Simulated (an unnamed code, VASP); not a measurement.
Rb2ClF: VASP beside the unnamed code

```
F Cl Rb
1.0
     2.12586    1.22736    7.06132
    -2.12586    1.22736    7.06132
     0.00000   -2.45473    7.06132
F Cl Rb
1 1 2
Cartesian
  2.1259 1.2274 7.0613
  0.0000 0.0000 10.5920
  0.0000 0.0000 5.5797
  0.0000 0.0000 15.6043
```

Alike in both runs: task single point; functional r2SCAN; k mesh 6 × 6 × 6; no spin polarisation.

|  | VASP | unnamed code |
| --- | --- | --- |
| version | VASP 6.6.1 | unnamed code |
| potentials or method | VASP PAW PBE potentials, release 64 (F, Cl, Rb_sv) | plane waves, PAW |
| plane-wave cutoff (eV) | 520 | 500 |
| occupations | gaussian, width 0.01 eV | fixed |
| valence electrons in the cell | 32 | 32 |

|  | VASP | unnamed code | unnamed code less VASP |
| --- | --- | --- | --- |
| gap on the k mesh at the Fermi level (eV) | 5.62 | 5.62 | -0.002 |
| pressure (GPa) | 0.7 | 0.7 | 0.00 |
| rms of the force components (eV/Å) | 0.010 | 0.012 | +0.0018 |

VASP's potentials were made for PBE, not for r2SCAN. Atom by atom the forces differ by 0.002 eV/Å (rms over components).

Time and hardware:

- unnamed code: 6.7 s of wall time on 2 threads of an Arm Neoverse V1, started by `dft run input.yaml --threads 2 --pin off --max-ram 2764MiB --backend cpu --events-out ev --progress --plain --runs-dir out`.

Each run was timed once on a host shared with other jobs, which can slow it. A run may also have computed things that aren't shown. The unnamed code was a development build.
